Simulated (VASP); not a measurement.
# Sr3Ag (Pm-3m) in VASP: single point with PBE

Aim: the single point of Sr3Ag with PBE.

Everything below comes from runs of VASP 6.6.1. Logs are shortened: lines on timing, memory, paths and dates and some standing lists are left out, and cuts for length are marked.

### Step 1. The cell of the first run

The structure is cubic, space group Pm-3m (No. 221). Conventional cell: a = 5.491 Å, b = 5.491 Å, c = 5.491 Å, α = 90.00°, β = 90.00°, γ = 90.00°. Within 5.1 Å of Sr (site symmetry 4/mmm) lie 8 Sr at 3.88 Å and 4 Ag at 3.88 Å. Within 5.1 Å of Ag (site symmetry m-3m) lie 12 Sr at 3.88 Å.

### Step 2. Single point, PBE

The input, INCAR:

```
SYSTEM = Sr3Ag
ALGO = Normal ; EDIFF = 1E-6
ENCUT = 500 ; GGA = PE
GGA_COMPAT = .False. ; ISIF = 2
ISMEAR = 0 ; LASPH = .True.
LCHARG = .False. ; LREAL = .False.
LWAVE = .False. ; NBANDS = 28
NELM = 120 ; PREC = Accurate
SIGMA = 0.1
```

The input, KPOINTS:

```
k-points
0
Gamma
  4 4 4
  0 0 0
```

The input, POSCAR:

```
Sr3Ag
1.0
    5.4908750000      0.0000000000      0.0000000000
    0.0000000000      5.4908750000      0.0000000000
    0.0000000000      0.0000000000      5.4908750000
Sr Ag
3 1
Direct
    0.0000000000      0.5000000000      0.5000000000
    0.5000000000      0.0000000000      0.5000000000
    0.5000000000      0.5000000000      0.0000000000
    0.0000000000      0.0000000000      0.0000000000
```

Potentials or basis: VASP PAW PBE potentials, release 64 (Sr_sv, Ag).

Started as:

```sh
$ cat potpaw_PBE.64/Sr_sv/POTCAR potpaw_PBE.64/Ag/POTCAR > POTCAR
$ mpirun -np 1 vasp_std > vasp.out
```

OUTCAR:

```text
SYSTEM = Sr3Ag
   EDIFF = 1E-6
   ENCUT = 500
   GGA = PE
   ISIF = 2
   ISMEAR = 0
   LASPH = .True.
   LREAL = .False.
   NELM = 120
   PREC = Accurate

 ion  position               nearest neighbor table
   1  0.000  0.500  0.500-   2 3.88   3 3.88   4 3.88   3 3.88   4 3.88   2 3.88   4 3.88   4 3.88
                             2 3.88   3 3.88   3 3.88   2 3.88
   2  0.500  0.000  0.500-   1 3.88   3 3.88   4 3.88   3 3.88   4 3.88   1 3.88   3 3.88   3 3.88
                             1 3.88   4 3.88   4 3.88   1 3.88
   3  0.500  0.500  0.000-   1 3.88   2 3.88   4 3.88   1 3.88   2 3.88   2 3.88   4 3.88   2 3.88
                             1 3.88   4 3.88   1 3.88   4 3.88
   4  0.000  0.000  0.000-   1 3.88   2 3.88   3 3.88   1 3.88   2 3.88   1 3.88   3 3.88   1 3.88
                             2 3.88   3 3.88   2 3.88   3 3.88

  LATTYP: Found a simple cubic cell.
 ALAT       =     5.4908750000

  Lattice vectors:

 A1 = (   5.4908750000,   0.0000000000,   0.0000000000)
 A2 = (   0.0000000000,   5.4908750000,   0.0000000000)
 A3 = (   0.0000000000,   0.0000000000,   5.4908750000)

Analysis of symmetry for initial positions (statically):
=====================================================================
 Subroutine PRICEL returns:
 Original cell was already a primitive cell.

 Routine SETGRP: Setting up the symmetry group for a
 simple cubic supercell.

 Subroutine GETGRP returns: Found 48 space group operations
 (whereof 48 operations were pure point group operations)
 out of a pool of 48 trial point group operations.

The static configuration has the point symmetry O_h .

Analysis of symmetry for dynamics (positions and initial velocities):
=====================================================================
 Subroutine PRICEL returns:
 Original cell was already a primitive cell.

 Routine SETGRP: Setting up the symmetry group for a
 simple cubic supercell.

 Subroutine GETGRP returns: Found 48 space group operations
 (whereof 48 operations were pure point group operations)
 out of a pool of 48 trial point group operations.

The dynamic configuration has the point symmetry O_h .

 Subroutine INISYM returns: Found 48 space group operations
 (whereof 48 operations are pure point group operations),
 and found     1 'primitive' translations

----------------------------------------------------------------------------------------

                                     Primitive cell

  volume of cell :     165.5483

  direct lattice vectors                    reciprocal lattice vectors
     5.490875000  0.000000000  0.000000000     0.182120336  0.000000000  0.000000000
     0.000000000  5.490875000  0.000000000     0.000000000  0.182120336  0.000000000
     0.000000000  0.000000000  5.490875000     0.000000000  0.000000000  0.182120336

  length of vectors
     5.490875000  5.490875000  5.490875000     0.182120336  0.182120336  0.182120336

  position of ions in fractional coordinates (direct lattice)
     0.000000000  0.500000000  0.500000000
     0.500000000  0.000000000  0.500000000
     0.500000000  0.500000000  0.000000000
     0.000000000  0.000000000  0.000000000

  ion indices of the primitive-cell ions
   primitive index   ion index
                 1           1
                 2           2
                 3           3
                 4           4

----------------------------------------------------------------------------------------

 KPOINTS: k-points

Automatic generation of k-mesh.
 Grid dimensions read from file:
 generate k-points for:    4    4    4

 Generating k-lattice:

  Cartesian coordinates                     Fractional coordinates (reciprocal lattice)
     0.045530084  0.000000000  0.000000000     0.250000000  0.000000000  0.000000000
     0.000000000  0.045530084  0.000000000     0.000000000  0.250000000  0.000000000
     0.000000000  0.000000000  0.045530084     0.000000000  0.000000000  0.250000000

  Length of vectors
     0.045530084  0.045530084  0.045530084

  Shift w.r.t. Gamma in fractional coordinates (k-lattice)
     0.000000000  0.000000000  0.000000000

 Subroutine IBZKPT returns following result:
 ===========================================

 Found     10 irreducible k-points:

 Following reciprocal coordinates:
            Coordinates               Weight
  0.000000  0.000000  0.000000      1.000000
  0.250000  0.000000  0.000000      6.000000
  0.500000  0.000000  0.000000      3.000000
  0.250000  0.250000  0.000000     12.000000
  0.500000  0.250000  0.000000     12.000000
  0.500000  0.500000  0.000000      3.000000
  0.250000  0.250000  0.250000      8.000000
  0.500000  0.250000  0.250000     12.000000
  0.500000  0.500000  0.250000      6.000000
  0.500000  0.500000  0.500000      1.000000
   k-points           NKPTS =     10   k-points in BZ     NKDIM =     10   number of bands    NBANDS=     28
   number of dos      NEDOS =    301   number of ions     NIONS =      4
   total plane-waves  NPLWV =  64000
   dimension x,y,z NGX =    40 NGY =   40 NGZ =   40
   dimension x,y,z NGXF=    80 NGYF=   80 NGZF=   80
   ions per type =               3   1
   NGX,Y,Z   is equivalent  to a cutoff of  12.11, 12.11, 12.11 a.u.
   NGXF,Y,Z  is equivalent  to a cutoff of  24.22, 24.22, 24.22 a.u.
 SYSTEM =  Sr3Ag
   PREC   = accura    normal or accurate (medium, high low for compatibility)
   ISTART =      0    job   : 0-new  1-cont  2-samecut
   ICHARG =      2    charge: 1-file 2-atom 10-const
   ISPIN  =      1    spin polarized calculation?
   LNONCOLLINEAR =      F non collinear calculations
   LSORBIT =      F    spin-orbit coupling
   LASPH  =      T    aspherical Exc in radial PAW
   ENCUT  =  500.0 eV  36.75 Ry    6.06 a.u.  10.01 10.01 10.01*2*pi/ulx,y,z
   NELM   =    120;   NELMIN=  2; NELMDL= -5     # of ELM steps
   EDIFF  = 0.1E-05   stopping-criterion for ELM
   LREAL  =      F    real-space projection
   EDIFFG = 0.1E-04   stopping-criterion for IOM
   NSW    =      0    number of steps for IOM
   IBRION =     -1    ionic relax: 0-MD 1-quasi-New 2-CG
   NFREE  =      0    steps in history (QN), initial steepest desc. (CG)
   ISIF   =      2    stress and relaxation
   ISYM   =      2    0-nonsym 1-usesym 2-fastsym
   POTIM  = 0.5000    time-step for ionic-motion
   TEBEG  =    0.0;   TEEND  =   0.0 temperature during run
   PSTRESS=    0.0 pullay stress
   NELECT =      41.0000    total number of electrons
   NUPDOWN=      -1.0000    fix difference up-down
   EMIN   =  10.00;   EMAX   =-10.00  energy-range for DOS
   EFERMI =   0.00;   METHOD = LEGACY
   ISMEAR =     0;   SIGMA  =   0.10  broadening in eV -4-tet -1-fermi 0-gaus
   EFERMI_NEDOS =   21; number of points for ismear=-14 and -15
   IALGO  =     38    algorithm
   IMIX   =      4    mixing-type and parameters
     AMIX     =   0.40;   BMIX     =  1.00
     AMIX_MAG =   1.60;   BMIX_MAG =  1.00
  volume/ion in A,a.u.               =      41.39       279.29
  Fermi-wavevector in a.u.,A,eV,Ry     =   1.028082  1.942794 14.380722  1.056953
  Thomas-Fermi vector in A             =   2.162060
   LORBIT       =      0    0 simple, 1 ext, 2 COOP (PROOUT), +10 PAW based schemes
   GGA     = PE    functional components
   LHFCALC =     F    Hartree Fock is set to
   AEXX    =    0.0000 exact exchange contribution
   IVDW    =     0    specifies the selected vdW correction
   LEPSILON=     F    determine dielectric tensor
   LRPA    =     F    only Hartree local field effects (RPA)
 non-spin polarized calculation
 Gauss-broadening in eV      SIGMA  =   0.10
  energy-cutoff  :      500.00
  volume of cell :      165.55
 maximum number of plane-waves:      4224
   NGX = 21   NGY = 21   NGZ = 21

 number of electron      41.0000012 magnetization

 Free energy of the ion-electron system (eV)
  ---------------------------------------------------
  ext. energy  EPLUGINS =         0.00000000
  ---------------------------------------------------
  free energy    TOTEN  =        -7.58648129 eV

  energy without entropy =       -7.57486890  energy(sigma->0) =       -7.58067510

 E-fermi :   2.5185     XC(G=0):  -8.1672

 val. band max:        2.3105188050   @ k =   0.5000   0.2500   0.0000
 cond. band min:       2.5911803107   @ k =   0.5000   0.2500   0.2500
 fundamental gap:      0.2806615057
 Fermi energy:         2.5184625644

 k-point     1 :       0.0000    0.0000    0.0000
  band No.  band energies     occupation
      1     -33.9562      2.00000
      2     -33.9071      2.00000
      3     -33.9071      2.00000
      4     -16.1085      2.00000
      5     -16.1085      2.00000
      6     -16.1085      2.00000
[... 20 lines left out ...]
     27       4.0083      0.00000
     28       6.3281      0.00000

 k-point     2 :       0.2500    0.0000    0.0000
  band No.  band energies     occupation
      1     -33.9499      2.00000
      2     -33.9133      2.00000
      3     -33.9071      2.00000
      4     -16.0827      2.00000
      5     -16.0827      2.00000
      6     -16.0663      2.00000
[... 20 lines left out ...]
     27       4.4413      0.00000
     28       5.8523      0.00000

 k-point     3 :       0.5000    0.0000    0.0000
  band No.  band energies     occupation
      1     -33.9398      2.00000
      2     -33.9234      2.00000
      3     -33.9070      2.00000
      4     -16.0481      2.00000
      5     -16.0481      2.00000
      6     -15.9639      2.00000
[... 20 lines left out ...]
     27       4.6764      0.00000
     28       4.9748      0.00000

 k-point     4 :       0.2500    0.2500    0.0000
  band No.  band energies     occupation
      1     -33.9443      2.00000
      2     -33.9152      2.00000
      3     -33.9106      2.00000
      4     -16.1003      2.00000
      5     -16.0551      2.00000
      6     -16.0047      2.00000
[... 144 lines left out ...]
     27       4.5471      0.00000
     28       5.5845      0.00000

 k-point     9 :       0.5000    0.5000    0.2500
  band No.  band energies     occupation
      1     -33.9233      2.00000
      2     -33.9232      2.00000
      3     -33.9232      2.00000
      4     -16.1796      2.00000
      5     -16.0724      2.00000
      6     -16.0299      2.00000
[... 20 lines left out ...]
     27       4.7820      0.00000
     28       5.2518      0.00000

 k-point    10 :       0.5000    0.5000    0.5000
  band No.  band energies     occupation
      1     -33.9232      2.00000
      2     -33.9232      2.00000
      3     -33.9232      2.00000
      4     -16.2332      2.00000
      5     -16.0716      2.00000
      6     -16.0716      2.00000
[... 20 lines left out ...]
     27       4.9498      0.00000
     28       4.9498      0.00000

------------------------ aborting loop because EDIFF is reached ----------------------------------------

  FORCE on cell =-STRESS in cart. coord.  units (eV):
  Direction    XX          YY          ZZ          XY          YZ          ZX
  --------------------------------------------------------------------------------------
  -------------------------------------------------------------------------------------
  Total       -0.0730282     -0.0730282     -0.0730282      0.0000000      0.0000000     -0.0000000
  in kB       -0.7067675     -0.7067675     -0.7067675      0.0000000      0.0000000     -0.0000000
  external PRESSURE =      -0.7067675 kB  Pullay stress =       0.0000000 kB

 VOLUME and BASIS-vectors are now :
 -----------------------------------------------------------------------------
  energy-cutoff  :      500.00
  volume of cell :      165.55
      direct lattice vectors                 reciprocal lattice vectors
     5.490875000  0.000000000  0.000000000     0.182120336  0.000000000  0.000000000
     0.000000000  5.490875000  0.000000000     0.000000000  0.182120336  0.000000000
     0.000000000  0.000000000  5.490875000     0.000000000  0.000000000  0.182120336

 POSITION                                       TOTAL-FORCE (eV/Angst)
 -----------------------------------------------------------------------------------
      0.00000      2.74544      2.74544         0.000000      0.000000      0.000000
      2.74544      0.00000      2.74544         0.000000      0.000000      0.000000
      2.74544      2.74544      0.00000         0.000000      0.000000      0.000000
      0.00000      0.00000      0.00000         0.000000      0.000000      0.000000
 -----------------------------------------------------------------------------------
    total drift:                                0.000000     -0.000000     -0.000000

  FREE ENERGIE OF THE ION-ELECTRON SYSTEM (eV)
  ---------------------------------------------------
  free  energy   TOTEN  =        -7.5864812885 eV

  energy  without entropy=       -7.5748689033  energy(sigma->0) =       -7.58067510
```

Run time: 35 s. Hardware: 1 thread of Intel Xeon 8481C, shared host; peak memory 0.25 GiB.

What came out:

```
Free energy            : -7.5865 eV
Pressure               : -0.1 GPa
Band gap on the k mesh : zero (an odd number of electrons rules out a gap without spin polarisation)
```

Levels at points of the mesh, in eV from the Fermi level:
```tsv
k point	band 17	band 18	band 19	band 20	band 21	band 22	band 23	band 24
(0.00, 0.00, 0.00)	-4.06	-4.06	-1.47	0.39	0.39	0.81	0.81	0.81
(0.50, 0.00, 0.00)	-4.04	-2.90	-2.52	-0.27	0.54	0.54	1.04	1.44
(0.50, 0.50, 0.00)	-3.97	-2.23	-1.31	-1.31	-0.83	0.56	1.00	1.29
(0.50, 0.50, 0.50)	-3.98	-2.33	-0.52	-0.52	-0.52	0.29	0.29	0.29
```

The gap in the log of VASP goes by the Fermi energy; the results here count the filled bands.